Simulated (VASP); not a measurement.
ZrTiN2:

```
Zr Ti N
1.0
     3.15874    0.00000    0.00000
     0.00000    3.15874    0.00000
     0.00000    0.00000    4.45966
Zr Ti N
1 1 2
Direct
  0.00000 0.00000 0.00000
  0.50000 0.50000 0.50000
  0.00000 0.00000 0.50000
  0.50000 0.50000 0.00000
```

```yaml
Program: VASP 6.6.1
Task: relaxation of cell and atoms
Functional: PBEsol
Potentials_or_basis: VASP PAW PBE potentials, release 64 (Zr_sv, Ti_sv, N)
Cutoff: 600 eV
k_mesh: 8 × 8 × 5
Occupations: methfessel-paxton, width 0.1 eV
Spin: no spin polarisation
```

At the start: pressure -9.8 GPa; volume 11.12 Å³/atom.

Q: How do energy, volume and symmetry change on relaxing?

A: Over 9 steps the energy falls by 14.5 meV/atom and the volume is 10.70 Å³/atom (-3.8 %); space group P4/mmm (No. 123, to 0.1 Å) before and after.

Step by step:
```
step  energy change (eV)  largest force (eV/Å)  pressure (GPa)  volume (Å³)
   1              0.0000                0.0000           -9.82        44.50
   2              0.0912                0.0000           19.49        40.25
   3             -0.0571                0.0000            0.01        42.80
   4             -0.0571                0.0000            0.23        42.77
   5             -0.0578                0.0000            0.04        42.81
   6             -0.0580                0.0000            0.08        42.80
   7             -0.0580                0.0000            0.09        42.80
   8             -0.0580                0.0000           -0.10        42.83
   9             -0.0580                0.0000            0.00        42.81
```

Final structure:
```
Zr Ti N
1.0
     3.12889    0.00000    0.00000
     0.00000    3.12889    0.00000
     0.00000    0.00000    4.37288
Zr Ti N
1 1 2
Direct
  0.00000 0.00000 0.00000
  0.50000 0.50000 0.50000
  0.00000 0.00000 0.50000
  0.50000 0.50000 0.00000
```

Caveat: the PAW data sets were made with another functional, which shifts forces and pressure a little.

Timing: the PBEsol cell relaxation behind this (4 atoms in its input) took 5.1 min of wall time on one MPI rank of Intel Xeon 8481C. Launch command: `mpirun -np 1 vasp_std > vasp.out`. The host was shared with other jobs.
